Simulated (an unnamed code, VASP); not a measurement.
**B2C in VASP and in the unnamed code**

File INCAR:

```
PREC     = Accurate       # precision mode
ENCUT    = 600            # plane-wave cutoff, eV
EDIFF    = 1E-7           # SCF threshold, eV
ISMEAR   = 0              # smearing method
SIGMA    = 0.1            # smearing width, eV
LREAL    = F              # projectors in reciprocal space
LASPH    = T              # aspherical terms in the spheres
NELM     = 120            # most SCF steps
ALGO     = Normal         # electronic algorithm
ISIF     = 3              # what is computed and relaxed
LWAVE    = F              # write WAVECAR
LCHARG   = F              # write CHGCAR
GGA      = PE             # functional
IBRION   = 2              # ionic algorithm
NSW      = 90             # ionic steps
EDIFFG   = -0.04          # ionic threshold
GGA_COMPAT= F            
NELMIN   = 4
```

KPOINTS

```
regular mesh
0
Gamma
  8 8 4
```

File POSCAR:

```
B2C
1.0
    2.3528765300      0.0000000000      0.0000000000
    0.0000000000      2.3528765300      0.0000000000
    0.0000000000      0.0000000000      4.4827489700
B C
2 1
Direct
    0.5000000000      0.5000000000      0.7286017500
    0.5000000000      0.5000000000      0.2713982500
    0.0000000000      0.0000000000      0.0000000000
```

Input for the unnamed code:

```yaml
crystal:
  lattice:
    - [2.35287653, 0.0, 0.0]
    - [0.0, 2.35287653, 0.0]
    - [0.0, 0.0, 4.48274897]
  atoms:
    - { symbol: B, position: [0.5, 0.5, 0.72860175] }
    - { symbol: B, position: [0.5, 0.5, 0.27139825] }
    - { symbol: C, position: [0.0, 0.0, 0.0] }
basis:
  ecutwfc: 420
kpoints:
  mp_grid: { grid: [8, 8, 4] }
hamiltonian:
  xc: pbe
scf:
  occupations: { method: gaussian, width: 0.1 }
  lower_state_search: "off"
output:
  forces: true
  stress: true
  eigenvalues: true
relax:
  adjacent_minimum: "off"
  f_tol: 0.04
  max_steps: 70
  cell: { stress_tol: 0.4 }
```

Alike in both runs: task relaxation of cell and atoms; functional PBE; k mesh 8 × 8 × 4; occupations gaussian, width 0.1 eV; no spin polarisation.

|  | VASP | unnamed code |
| --- | --- | --- |
| version | VASP 6.6.1 | unnamed code |
| potentials or method | VASP PAW PBE potentials, release 64 (B, C) | scalar-relativistic, plane waves, PAW |
| plane-wave cutoff (eV) | 600 | 420 |
| valence electrons in the cell | 10 | 10 |

```csv
,VASP,unnamed code,unnamed code less VASP
"gap on the k mesh at the Fermi level, each at its own relaxed structure (eV)",none,none,-
relaxed volume (Å³/atom),6.66,6.66,+0.003
relaxed length of the cell vector where the two differ most in proportion (Å),3.347,3.348,+0.0016
```

A gap of «none» marks a metal or a gap that the smearing closes.

Noted on VASP's run: the volume moved by over 15 %.

Time and hardware:

|  | VASP | unnamed code |
| --- | --- | --- |
| wall time | not given | 4.7 s |
| run on | 1 core | 1 thread |
| processor | AMD EPYC (Zen 3) | Intel Xeon 6975P-C (Granite Rapids) |
| launch command | `mpirun -np 1 vasp_std > vasp.out` | `dft run input.yaml --threads 1 --pin off --max-ram 2560MiB --backend cpu --events-out ev --progress --plain --runs-dir out` |

Each run was timed once on a host shared with other jobs, which can slow it. The unnamed code's time covers its whole relaxation, of 10 steps. The unnamed code was a development build. These times show the scale of the cost.
